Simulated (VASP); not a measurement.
Input of a VASP 6.6.1 run:

The input INCAR:

```
PREC = Accurate
ENCUT = 520
EDIFF = 1E-7
ISMEAR = -1
SIGMA = 0.1
LREAL = False
LASPH = True
NELM = 100
ALGO = Normal
ISIF = 2
LWAVE = False
LCHARG = True
GGA = PE
LELF = True
LVHAR = True
NBANDS = 26
```

Contents of KPOINTS:

```
Automatic mesh
0
Gamma
  8 8 3
```

The input POSCAR:

```
K
1.0
    3.9765280818      0.0000000000      0.0000000000
   -1.9882640409      3.4437743377      0.0000000000
    0.0000000000      0.0000000000     12.9237162659
K
4
Direct
    0.0000000000      0.0000000000      0.0000000000
    0.0000000000      0.0000000000      0.5000000000
    0.3333333333      0.6666666667      0.2500000000
    0.6666666667      0.3333333333      0.7500000000
```

Potentials or basis: VASP PAW PBE potentials, release 64 (K_sv).

Command:

```bash
$ cat potpaw_PBE.64/K_sv/POTCAR > POTCAR
$ mpirun -np 1 vasp_std > vasp.out
```

Question: Predict the pressure.

Answer: 4.8 GPa.

Question: Predict the band gap on the k mesh.

Answer: Zero (bands 18 and 19 overlap by 2.63 eV).

Stress tensor (GPa, compression positive):
```
4.79 0.00 0.00
0.00 4.79 0.00
0.00 0.00 4.70
```

Caveat: the cell stands under pressure.

Run time: the PBE single point behind this (4 atoms in its input) needed 50 s (wall time) on one MPI rank of Intel Xeon 6975P-C (Granite Rapids). The host was shared, so the time is rough.
